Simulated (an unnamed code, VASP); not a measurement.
# Two plane-wave programs on Mg2CdTe4

```xyz
7
Lattice="0.0000 6.0460 0.0000 6.0460 0.0000 0.0000 3.0230 3.0230 -6.1405" Properties=species:S:1:pos:R:3 pbc="T T T"
Te    4.5345    4.5345   -4.6054
Te    1.5115    4.5345   -1.5351
Te    7.5575    7.5575   -4.6054
Te    4.5345    1.5115   -1.5351
Cd    0.0000    0.0000    0.0000
Mg    3.0230    6.0460   -3.0703
Mg    3.0230    3.0230    0.0000
```

Alike in both runs: task single point; functional PBE; k mesh 4 × 4 × 4; occupations fermi-dirac, width 0.0791 eV; no spin polarisation.

|  | VASP | unnamed code |
| --- | --- | --- |
| version | VASP 6.6.1 | unnamed code |
| potentials or method | VASP PAW PBE potentials, release 64 (Te, Cd, Mg), cutoff 600 eV | PAW plane waves |
| valence electrons in the cell | 40 | 104 |

|  | VASP | unnamed code | unnamed code less VASP |
| --- | --- | --- | --- |
| gap on the k mesh at the Fermi level (eV) | none | none | - |
| pressure (GPa) | 8.0 | 7.9 | -0.09 |
| traceless stress, the component that is largest in VASP (GPa) | 0.49 | 0.49 | -0.003 |
| rms of the force components (eV/Å) | 0.561 | 0.552 | -0.0087 |

Atom by atom the forces differ by 0.012 eV/Å (rms over components). A gap of «none» marks a metal or a gap that the smearing closes. The functional is the same, so the differences come from potentials, cutoffs and numerics. VASP's potentials hold 40 valence electrons a cell and the unnamed code's 104, so a difference there can come from the potentials and not from the codes.

Neither program's run includes spin-orbit coupling.

Time and hardware:

- unnamed code: 10 s of wall time on 1 thread of an Intel Xeon Platinum 8559C (Emerald Rapids), started by `dft run input.yaml --threads 1 --pin off --max-ram 2560MiB --backend cpu --events-out ev --progress --plain --runs-dir out`.

Each time is that of a single run on a shared host, so it is rough. A run may also have computed things that aren't shown. The unnamed code was a development build. These times show the scale of the cost.
